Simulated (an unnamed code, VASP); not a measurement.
## Al3Cu in VASP and in the unnamed code

File INCAR:

```
SYSTEM = Al3Cu
  ALGO = Fast
  EDIFF = 1E-6
  EDIFFG = -0.001
  ENCUT = 600
  GGA = PS
  IBRION = 2
  ISIF = 3
  ISMEAR = -1
  LASPH = .TRUE.
  LCHARG = .FALSE.
  LREAL = .FALSE.
  LWAVE = .FALSE.
  NELM = 60
  NSW = 80
  PREC = Accurate
  SIGMA = 0.15
```

File KPOINTS:

```
k-points
0
G
  16 16 6
  0 0 0
```

POSCAR

```
Al3Cu
1.0
    2.7796830100      0.0000000000      0.0000000000
    0.0000000000      2.7796830100      0.0000000000
    0.0000000000      0.0000000000      7.6029571162
Al Cu
3 1
Direct
    0.0000000000      0.0000000000      0.5000000000
    0.5000000000      0.5000000000      0.2206884207
    0.5000000000      0.5000000000      0.7793115793
    0.0000000000      0.0000000000      0.0000000000
```

Input for the unnamed code:

```yaml
crystal:
  lattice:
    - [2.7796830107, 0.0, 0.0]
    - [0.0, 2.7796830107, 0.0]
    - [0.0, 0.0, 7.6029571001]
  atoms:
    - { symbol: Al, position: [0.0, 0.0, 0.5] }
    - { symbol: Al, position: [0.5, 0.5, 0.2206884227] }
    - { symbol: Al, position: [0.5, 0.5, 0.7793115773] }
    - { symbol: Cu, position: [0.0, 0.0, 0.0] }
basis:
  ecutwfc: 420
kpoints:
  mp_grid: { grid: [16, 16, 6] }
hamiltonian:
  xc: pbesol
scf:
  occupations: { method: fermi_dirac, width: 0.15 }
output:
  forces: true
  stress: true
  eigenvalues: true
relax:
  adjacent_minimum: "off"
  f_tol: 0.001
  max_steps: 60
  cell: { stress_tol: 0.01 }
```

Alike in both runs: task relaxation of cell and atoms; functional PBEsol; k mesh 16 × 16 × 6; occupations fermi-dirac, width 0.15 eV; no spin polarisation.

```csv
,VASP,unnamed code
version,VASP 6.6.1,unnamed code
potentials or method,"VASP PAW PBE potentials, release 64 (Al, Cu)","scalar-relativistic, plane waves, PAW"
plane-wave cutoff (eV),600,420
valence electrons in the cell,20,28
```

The unnamed code gave:

* gap on the k mesh at the Fermi level, each at its own relaxed structure (eV): none
* relaxed volume (Å³/atom): 14.69
* relaxed length of the cell vector where the two differ most in proportion (Å): 2.786

**Question.** What did VASP give for the same quantities?

**Answer.** gap on the k mesh at the Fermi level, each at its own relaxed structure (eV): none; relaxed volume (Å³/atom): 14.72; relaxed length of the cell vector where the two differ most in proportion (Å): 2.788.

VASP's potentials were made for PBE, not for PBEsol. A gap of «none» marks a metal or a gap that the smearing closes. VASP's potentials hold 20 valence electrons a cell and the unnamed code's 28, so a difference there can come from the potentials and not from the codes.

How long it took:

- unnamed code: 35 s of wall time on 2 threads of an Arm Neoverse V1, started by `dft run input.yaml --threads 2 --pin off --max-ram 6144MiB --backend cpu --events-out ev --progress --plain --runs-dir out`.

Each run was timed once on a host shared with other jobs, which can slow it. The unnamed code's time covers its whole relaxation, of 5 steps. The unnamed code was a development build.
